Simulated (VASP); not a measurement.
Wanted: the native input for a VASP 6.6.1 run.

| Quantity | Value |
| --- | --- |
| Task | single point |
| Functional | LDA |
| Potentials or basis | VASP PAW LDA potentials, release 64 (Ta_pv, V_sv, N) |
| Cutoff | 520 eV |
| k mesh | 9 × 9 × 6 |
| Occupations | fermi-dirac, width 0.05 eV |
| Spin | collinear spin, ferromagnetic start |
| Starting moments | [0.0, 2.0, 0.0, 0.0] μB |
| Dipole correction | no |
| Further INCAR settings | ALGO = Normal; EDIFF = 1e-07; NBANDS = 29 |

The structure of TaVN2 lies in POSCAR:

```
TaVN2
1.0
    3.0498670000      0.0000000000      0.0000000000
    0.0000000000      3.0498670000      0.0000000000
    0.0000000000      0.0000000000      4.2960620000
Ta V N
1 1 2
Direct
    0.0000000000      0.0000000000      0.0000000000
    0.5000000000      0.5000000000      0.5000000000
    0.5000000000      0.5000000000      0.0000000000
    0.0000000000      0.0000000000      0.5000000000
```

The input as run:

INCAR

```
SYSTEM = TaVN2
ALGO = Normal
EDIFF = 1E-7
ENCUT = 520
GGA = CA
ISIF = 2
ISMEAR = -1
ISPIN = 2
LASPH = .TRUE.
LCHARG = .FALSE.
LMAXMIX = 4
LORBIT = 11
LREAL = .FALSE.
LWAVE = .FALSE.
MAGMOM = 0 2 0 0
NBANDS = 29
NELM = 150
PREC = Accurate
SIGMA = 0.05
```

KPOINTS

```
k-points
0
G
  9 9 6
  0 0 0
```

Potentials or basis: VASP PAW LDA potentials, release 64 (Ta_pv, V_sv, N).

Launch:

```bash
$ cat potpaw_LDA.64/Ta_pv/POTCAR potpaw_LDA.64/V_sv/POTCAR potpaw_LDA.64/N/POTCAR > POTCAR
$ mpirun -np 1 vasp_std > vasp.out
```

Results of the run:

| Quantity | Value |
| --- | --- |
| Pressure | -18.0 GPa |
| Band gap on the k mesh | zero (filled and empty bands overlap) |
| Net moment | 0.00 μB per cell |
| Valence electrons inside the program's atomic spheres | Ta 8.97; V 11.57; N 3.73, 3.69 |

Caveat: the cell stands under tension; the moments typed at the start vanished in this run; spin-orbit coupling is left out, which moves the levels of the heavy elements.

It took 100 s on 1 thread of Intel(R) Xeon(R) Platinum 8488C (Sapphire Rapids) (shared host), peak memory 0.22 GiB.
